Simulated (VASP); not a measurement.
Wanted: the native input for a VASP 6.6.1 run.

* Task: single point
* Functional: PBE
* Potentials or basis: VASP PAW PBE potentials, release 64 (Ti_sv)
* Cutoff: 500 eV
* k mesh: 24 × 24 × 14
* Occupations: gaussian, width 0.15 eV
* Spin: no spin polarisation
* Dipole correction: no
* Further INCAR settings: ALGO = Normal; EDIFF = 1e-06; NBANDS = 19

The structure of Ti lies in POSCAR:

```
Ti
1.0
    2.9384580613      0.0000000000      0.0000000000
   -1.4692290306      2.5447793290      0.0000000000
    0.0000000000      0.0000000000      4.6506340146
Ti
2
Direct
    0.3333333333      0.6666666667      0.2467746333
    0.6666666667      0.3333333333      0.7532253667
```

This cell differs from its parent crystal: atoms displaced along a vibrational mode.

These files were run (other wordings do the same):

INCAR

```
SYSTEM = Ti
ALGO = Normal
EDIFF = 1E-6
ENCUT = 500
GGA = PE
GGA_COMPAT = .FALSE.
ISIF = 2
ISMEAR = 0
LASPH = .TRUE.
LCHARG = .FALSE.
LREAL = .FALSE.
LWAVE = .FALSE.
NBANDS = 19
NELM = 120
PREC = Accurate
SIGMA = 0.15
```

KPOINTS

```
k-points
0
G
  24 24 14
  0 0 0
```

Potentials or basis: VASP PAW PBE potentials, release 64 (Ti_sv).

Run with:

```console
$ cat potpaw_PBE.64/Ti_sv/POTCAR > POTCAR
$ mpirun -np 1 vasp_std > vasp.out
```

It gave:

The pressure is -0.2 GPa. The largest force is 0.090 eV/Å and the band gap on the k mesh is zero (bands 12 and 13 overlap by 1.14 eV).

Caveat: the cell differs from its parent crystal (atoms displaced along a vibrational mode).

Run time: 8.9 min on 1 thread of Oxide Virtual Turin-like Processor, with other jobs on the host, peak memory 0.44 GiB.
